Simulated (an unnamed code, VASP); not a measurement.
**Two plane-wave programs on Al9H**

Contents of INCAR:

```
PREC = Accurate
ENCUT = 520
EDIFF = 1E-6
ISMEAR = 0
SIGMA = 0.1
LREAL = Auto
LASPH = True
NELM = 60
ALGO = Normal
ISIF = 2
LWAVE = False
LCHARG = False
LDIPOL = True
IDIPOL = 3
DIPOL = 0.5 0.5 0.296
GGA = PE
NBANDS = 44
```

Contents of KPOINTS:

```
regular mesh
0
Gamma
  5 3 1
```

POSCAR

```
Al9H
1.0
    5.7086446660      0.0000000000      0.0000000000
   -1.4271611665      9.7033329366      0.0000000000
    0.0000000000      0.0000000000     22.7902708839
Al H
18 2
Direct
    0.2662242802      0.0648971207      0.1755134908
    0.7662242802      0.0648971207      0.1755134908
    0.3354843969      0.3419375876      0.2192156219
    0.8354843969      0.3419375876      0.2192156219
    0.1493364202      0.5973456810      0.2279560482
    0.6493364202      0.5973456810      0.2279560482
    0.4631884436      0.8527537744      0.2366964744
    0.9631884436      0.8527537744      0.2366964744
    0.0319869115      0.1277383811      0.2808269846
    0.5319869115      0.1277383811      0.2808269846
    0.0997952748      0.4042696946      0.3301089530
    0.5997952748      0.4042696946      0.3301089530
    0.4144272444      0.6597110304      0.3369829646
    0.9144272444      0.6597110304      0.3369829646
    0.2263180843      0.9111292163      0.3449343063
    0.7263180843      0.9111292163      0.3449343063
    0.2962616061      0.1814597108      0.3857027821
    0.7962616061      0.1814597108      0.3857027821
    0.6062804321      0.3107420763      0.4194891291
    0.6062804321      0.5386236822      0.4194891291
```

Input for the unnamed code:

```yaml
crystal:
  lattice:
    - [5.708644666, 0.0, 0.0]
    - [-1.4271611665, 9.7033329366, 0.0]
    - [0.0, 0.0, 22.7902708839]
  atoms:
    - { symbol: Al, position: [0.2662242802, 0.0648971207, 0.1755134908] }
    - { symbol: Al, position: [0.7662242802, 0.0648971207, 0.1755134908] }
    - { symbol: Al, position: [0.3354843969, 0.3419375876, 0.2192156219] }
    - { symbol: Al, position: [0.8354843969, 0.3419375876, 0.2192156219] }
    - { symbol: Al, position: [0.1493364202, 0.597345681, 0.2279560482] }
    - { symbol: Al, position: [0.6493364202, 0.597345681, 0.2279560482] }
    - { symbol: Al, position: [0.4631884436, 0.8527537744, 0.2366964744] }
    - { symbol: Al, position: [0.9631884436, 0.8527537744, 0.2366964744] }
    - { symbol: Al, position: [0.0319869115, 0.1277383811, 0.2808269846] }
    - { symbol: Al, position: [0.5319869115, 0.1277383811, 0.2808269846] }
    - { symbol: Al, position: [0.0997952748, 0.4042696946, 0.330108953] }
    - { symbol: Al, position: [0.5997952748, 0.4042696946, 0.330108953] }
    - { symbol: Al, position: [0.4144272444, 0.6597110304, 0.3369829646] }
    - { symbol: Al, position: [0.9144272444, 0.6597110304, 0.3369829646] }
    - { symbol: Al, position: [0.2263180843, 0.9111292163, 0.3449343063] }
    - { symbol: Al, position: [0.7263180843, 0.9111292163, 0.3449343063] }
    - { symbol: Al, position: [0.2962616061, 0.1814597108, 0.3857027821] }
    - { symbol: Al, position: [0.7962616061, 0.1814597108, 0.3857027821] }
    - { symbol: H, position: [0.6062804321, 0.3107420763, 0.4194891291] }
    - { symbol: H, position: [0.6062804321, 0.5386236822, 0.4194891291] }
basis:
  ecutwfc: 420
kpoints:
  mp_grid: { grid: [5, 3, 1] }
hamiltonian:
  xc: pbe
scf:
  occupations: { method: gaussian, width: 0.1 }
output:
  forces: true
  eigenvalues: true
efield:
  axis: 3
  dipole_correction: true
  ramp_width: 0.04
```

Alike in both runs: task single point; functional PBE; k mesh 5 × 3 × 1; occupations gaussian, width 0.1 eV; no spin polarisation.

|  | VASP | unnamed code |
| --- | --- | --- |
| version | VASP 6.6.1 | unnamed code |
| potentials or method | VASP PAW PBE potentials, release 64 (Al, H) | scalar-relativistic, plane waves, PAW |
| plane-wave cutoff (eV) | 520 | 420 |
| valence electrons in the cell | 56 | 56 |

```csv
,VASP,unnamed code,unnamed code less VASP
gap on the k mesh at the Fermi level (eV),none,none,-
rms of the force components (eV/Å),0.259,0.259,-0.0001
```

Atom by atom the forces differ by 0.001 eV/Å (rms over components). A gap of «none» marks a metal or a gap that the smearing closes.

Time and hardware:

- unnamed code: 13 s of wall time on 1 thread of an AMD EPYC 9R45 (Zen 5), started by `dft run input.yaml --threads 1 --pin off --max-ram 3072MiB --backend cpu --events-out ev --progress --plain --runs-dir out`.

Each time is that of a single run on a shared host, so it is rough. A time includes anything else that the run computed. The unnamed code was a development build.
